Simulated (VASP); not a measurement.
# Ti (P6_3/mmc) in VASP: a series of runs, part 2 of 2

VASP 6.6.1. Earlier steps stand in the parts before.

## 3. Electric field gradients, PBEsol (equal xx and yy strain of -1 %)

File INCAR:

```
ALGO = Normal ; EDIFF = 1E-8
ENCUT = 400 ; GGA = PS
GGA_COMPAT = False ; ISIF = 2
ISMEAR = -1 ; LASPH = True
LCHARG = False ; LEFG = True
LREAL = False ; LWAVE = False
NBANDS = 19 ; NELM = 120
PREC = Accurate ; SIGMA = 0.05
```

File KPOINTS:

```
k-points
0
Gamma
  14 14 8
```

File POSCAR:

```
Ti
1.0
    2.9204978818      0.0000000000      0.0000000000
   -1.4602489409      2.5292253573      0.0000000000
    0.0000000000      0.0000000000      4.6860000000
Ti
2
Direct
    0.3333333333      0.6666666667      0.2500000000
    0.6666666667      0.3333333333      0.7500000000
```

Potentials or basis: VASP PAW PBE potentials, release 64 (Ti_sv).

Started as:

```sh
$ cat potpaw_PBE.64/Ti_sv/POTCAR > POTCAR
$ mpirun -np 1 vasp_std > vasp.out
```

OUTCAR:

```text
EDIFF = 1E-8
   ENCUT = 400
   GGA = PS
   ISIF = 2
   ISMEAR = -1
   LASPH = True
   LREAL = False
   NELM = 120
   PREC = Accurate

 ion  position               nearest neighbor table
   1  0.333  0.667  0.250-   2 2.89   2 2.89   2 2.89   2 2.89   2 2.89   2 2.89
   2  0.667  0.333  0.750-   1 2.89   1 2.89   1 2.89   1 2.89   1 2.89   1 2.89

  LATTYP: Found a hexagonal cell.
 ALAT       =     2.9204978818
 C/A-ratio  =     1.6045209377

  Lattice vectors:

 A1 = (   2.9204978818,   0.0000000000,   0.0000000000)
 A2 = (  -1.4602489409,   2.5292253573,   0.0000000000)
 A3 = (   0.0000000000,   0.0000000000,   4.6860000000)

Analysis of symmetry for initial positions (statically):
=====================================================================
 Subroutine PRICEL returns:
 Original cell was already a primitive cell.

 Routine SETGRP: Setting up the symmetry group for a
 hexagonal supercell.

 Subroutine GETGRP returns: Found 24 space group operations
 (whereof 12 operations were pure point group operations)
 out of a pool of 24 trial point group operations.

The static configuration has the point symmetry D_3d.
 The point group associated with its full space group is D_6h.

Analysis of symmetry for dynamics (positions and initial velocities):
=====================================================================
 Subroutine PRICEL returns:
 Original cell was already a primitive cell.

 Routine SETGRP: Setting up the symmetry group for a
 hexagonal supercell.

 Subroutine GETGRP returns: Found 24 space group operations
 (whereof 12 operations were pure point group operations)
 out of a pool of 24 trial point group operations.

[... 152 lines left out ...]
 cond. band min:       8.2527328817   @ k =   0.2143   0.2143   0.5000
 fundamental gap:      0.0271294002
 Fermi energy:         8.2459031391

 k-point     1 :       0.0000    0.0000    0.0000
  band No.  band energies     occupation
      1     -48.3601      2.00000
      2     -48.2231      2.00000
      3     -25.0567      2.00000
      4     -24.3957      2.00000
      5     -24.3957      2.00000
      6     -24.3482      2.00000
[... 505 lines left out ...]
      6     -24.6513      2.00000
[... 11 lines left out ...]
     18      11.5159      0.00000
     19      14.0088      0.00000

 [... further k-points ...]
[... 5 lines left out ...]
  --------------------------------------------------------------------------------------
  -------------------------------------------------------------------------------------
  Total       -0.9218068     -0.9218068     -1.2626061      0.0000000     -0.0000000      0.0000000
  in kB      -42.6681482    -42.6681482    -58.4428994      0.0000000     -0.0000000      0.0000000
  external PRESSURE =     -47.9263986 kB  Pullay stress =       0.0000000 kB

 VOLUME and BASIS-vectors are now :
 -----------------------------------------------------------------------------
  energy-cutoff  :      400.00
  volume of cell :       34.61
      direct lattice vectors                 reciprocal lattice vectors
     2.920497882  0.000000000  0.000000000     0.342407370  0.197688987  0.000000000
    -1.460248941  2.529225357  0.000000000     0.000000000  0.395377975  0.000000000
     0.000000000  0.000000000  4.686000000     0.000000000  0.000000000  0.213401622

 POSITION                                       TOTAL-FORCE (eV/Angst)
 -----------------------------------------------------------------------------------
     -0.00000      1.68615      1.17150        -0.000000      0.000000      0.000000
      1.46025      0.84308      3.51450         0.000000     -0.000000      0.000000
 -----------------------------------------------------------------------------------
    total drift:                                0.000000     -0.000000      0.000000

  FREE ENERGIE OF THE ION-ELECTRON SYSTEM (eV)
  ---------------------------------------------------
  free  energy   TOTEN  =       -16.6563383417 eV

  energy  without entropy=      -16.6397669577  energy(sigma->0) =      -16.64805265

 Electric field gradients (V/A^2)
---------------------------------------------------------------------
 ion       V_xx      V_yy      V_zz      V_xy      V_xz      V_yz
---------------------------------------------------------------------
   1      -7.718    -7.715    15.433     0.002    -0.000     0.000
   2      -7.718    -7.715    15.433     0.002     0.000    -0.000
---------------------------------------------------------------------

 Electric field gradients after diagonalization (V/A^2)
 (convention: |V_zz| > |V_xx| > |V_yy|)
----------------------------------------------------------------------
 ion       V_xx      V_yy      V_zz     asymmetry (V_yy - V_xx)/ V_zz
----------------------------------------------------------------------
   1      -7.719    -7.714    15.433       0.000
   2      -7.719    -7.714    15.433       0.000
----------------------------------------------------------------------

           NMR quadrupolar parameters

 Cq : quadrupolar parameter    Cq=e*Q*V_zz/h
 eta: asymmetry parameters     (V_yy - V_xx)/ V_zz
 Q  : nuclear electric quadrupole moment in mb (millibarn)
----------------------------------------------------------------------
 ion       Cq(MHz)       eta       Q (mb)
----------------------------------------------------------------------
   1       0.037       0.000       1.000
   2       0.037       0.000       1.000
----------------------------------------------------------------------
```

stdout:

```text
POSCAR found type information on POSCAR Ti
 POSCAR found :  1 types and       2 ions
 scaLAPACK will be used
 -----------------------------------------------------------------------------
|                                                                             |
|                                                                             |
|     You enforced a specific xc type in the INCAR file but a different       |
|     I HOPE YOU KNOW WHAT YOU ARE DOING!                                     |
|                                                                             |
 -----------------------------------------------------------------------------

 LDA part: xc-table for (Slater+PW92), standard interpolation
 POSCAR, INCAR and KPOINTS ok, starting setup
 FFT: planning ... GRIDC
 FFT: planning ... GRID_SOFT
 FFT: planning ... GRID
 WAVECAR not read
 entering main loop
ion   1

ion   2
```

It took 69 s on 1 thread of Intel Xeon 8481C, shared host; peak memory 0.16 GiB.

What came out:

```yaml
Free_energy: -16.6563 eV
Pressure: -4.8 GPa
Band_gap_on_the_k_mesh: zero (bands 12 and 13 overlap by 1.06 eV)
Largest_electric_field_gradient_by_atom: Ti +15.4 V/Å²
```

Electric field gradients, principal values (V/Å²):
```tsv
atom	least	middle	greatest (by size)
1 Ti	-7.714	-7.719	15.433
2 Ti	-7.714	-7.719	15.433
```

Caveat: the cell differs from its parent crystal (equal xx and yy strain of -1 %); the cell stands under tension; without QUAD_EFG the Cq values of the log hold for a quadrupole moment of 1 mb, not for the nuclei; the PAW data sets were made with another functional, which shifts forces and pressure a little.

## 4. Electric field gradients, PBEsol (equal xx and yy strain of -1 %)

File INCAR:

```
SYSTEM = Ti
ALGO = Normal
EDIFF = 1E-8
ENCUT = 400
GGA = PS
GGA_COMPAT = .False.
ISIF = 2
ISMEAR = -1
LASPH = .True.
LCHARG = .False.
LEFG = .True.
LREAL = .False.
LWAVE = .False.
NBANDS = 19
NELM = 120
PREC = Accurate
SIGMA = 0.05
```

File KPOINTS:

```
k-points
0
Gamma
  14 14 8
  0 0 0
```

POSCAR is that of step 3.

Potentials or basis: VASP PAW PBE potentials, release 64 (Ti_sv).

Started as:

```sh
$ cat potpaw_PBE.64/Ti_sv/POTCAR > POTCAR
$ mpirun -np 1 vasp_std > vasp.out
```

OUTCAR:

```text
SYSTEM = Ti
   EDIFF = 1E-8
   ENCUT = 400
   GGA = PS
   ISIF = 2
   ISMEAR = -1
   LASPH = .True.
   LREAL = .False.
   NELM = 120
   PREC = Accurate

 ion  position               nearest neighbor table
   1  0.333  0.667  0.250-   2 2.89   2 2.89   2 2.89   2 2.89   2 2.89   2 2.89
   2  0.667  0.333  0.750-   1 2.89   1 2.89   1 2.89   1 2.89   1 2.89   1 2.89

  LATTYP: Found a hexagonal cell.
 ALAT       =     2.9204978818
 C/A-ratio  =     1.6045209377

  Lattice vectors:

 A1 = (   2.9204978818,   0.0000000000,   0.0000000000)
 A2 = (  -1.4602489409,   2.5292253573,   0.0000000000)
[... 743 lines left out ...]
  free  energy   TOTEN  =       -16.6563383417 eV

  energy  without entropy=      -16.6397669577  energy(sigma->0) =      -16.64805265

 Electric field gradients (V/A^2)
---------------------------------------------------------------------
 ion       V_xx      V_yy      V_zz      V_xy      V_xz      V_yz
---------------------------------------------------------------------
   1      -7.718    -7.715    15.433     0.002    -0.000     0.000
   2      -7.718    -7.715    15.433     0.002     0.000    -0.000
---------------------------------------------------------------------

 Electric field gradients after diagonalization (V/A^2)
 (convention: |V_zz| > |V_xx| > |V_yy|)
----------------------------------------------------------------------
 ion       V_xx      V_yy      V_zz     asymmetry (V_yy - V_xx)/ V_zz
----------------------------------------------------------------------
   1      -7.719    -7.714    15.433       0.000
   2      -7.719    -7.714    15.433       0.000
----------------------------------------------------------------------

           NMR quadrupolar parameters

 Cq : quadrupolar parameter    Cq=e*Q*V_zz/h
 eta: asymmetry parameters     (V_yy - V_xx)/ V_zz
 Q  : nuclear electric quadrupole moment in mb (millibarn)
----------------------------------------------------------------------
 ion       Cq(MHz)       eta       Q (mb)
----------------------------------------------------------------------
   1       0.037       0.000       1.000
   2       0.037       0.000       1.000
----------------------------------------------------------------------
```

It used 91 s of CPU time on 1 thread of Intel Xeon 8481C (shared host).

What came out:

* Free energy: -16.6563 eV
* Pressure: -4.8 GPa
* Band gap on the k mesh: zero (bands 12 and 13 overlap by 1.06 eV)
* Largest electric field gradient by atom: Ti +15.4 V/Å²

Electric field gradients, principal values (V/Å²):
| atom | least | middle | greatest (by size) |
| --- | --- | --- | --- |
| 1 Ti | -7.714 | -7.719 | 15.433 |
| 2 Ti | -7.714 | -7.719 | 15.433 |

Caveat: the cell differs from its parent crystal (equal xx and yy strain of -1 %); the cell stands under tension; without QUAD_EFG the Cq values of the log hold for a quadrupole moment of 1 mb, not for the nuclei; the PAW data sets were made with another functional, which shifts forces and pressure a little.

The gap in the log of VASP goes by the Fermi energy; the results here count the filled bands.